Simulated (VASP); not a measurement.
The system is Cu.

```
Cu
1.0
     2.53076    0.00000    0.00000
    -1.26538    2.19171    0.00000
     0.00000    0.00000    8.26182
Cu
4
Direct
  0.00000 0.00000 0.00000
  0.33333 0.66667 0.25000
  0.00000 0.00000 0.50000
  0.66667 0.33333 0.75000
```

This isn't the form of Cu at room conditions, which is fcc.

| Item | Value |
| --- | --- |
| Program | VASP 6.6.1 |
| Task | relaxation of cell and atoms |
| Functional | LDA |
| Potentials or basis | VASP PAW LDA potentials, release 64 (Cu_sv_GW) |
| Cutoff | 820 eV |
| k mesh | 11 × 11 × 3 |
| Occupations | methfessel-paxton, width 0.1 eV |
| Spin | no spin polarisation |

At the start: pressure -10.0 GPa; volume 11.46 Å³/atom.

Q: Where does the relaxation end?

A: Over 5 steps the energy falls by 19.6 meV/atom and the volume is 10.85 Å³/atom (-5.3 %); space group P6_3/mmc (No. 194, to 0.1 Å) before and after.

Step by step:
```
step  energy change (eV)  largest force (eV/Å)  pressure (GPa)  volume (Å³)
   1              0.0000                0.0000           -9.96        45.83
   2             -0.0041                0.0000           11.55        41.26
   3             -0.0780                0.0000           -0.15        43.44
   4             -0.0780                0.0000            0.14        43.39
   5             -0.0783                0.0000            0.06        43.39
```

Final structure:
```
Cu
1.0
     2.48027    0.00000    0.00000
    -1.24014    2.14798    0.00000
     0.00000    0.00000    8.14513
Cu
4
Cartesian
  0.0000 0.0000 0.0000
  0.0000 1.4320 2.0363
  0.0000 0.0000 4.0726
  1.2401 0.7160 6.1088
```

Cost: the LDA cell relaxation behind this (4 atoms in its input) took 12 min on one MPI rank of Intel Xeon Platinum 8259CL (Skylake/Cascade Lake). The command was `mpirun -np 1 vasp_std > vasp.out`. The host was shared with other jobs, which can slow a run.
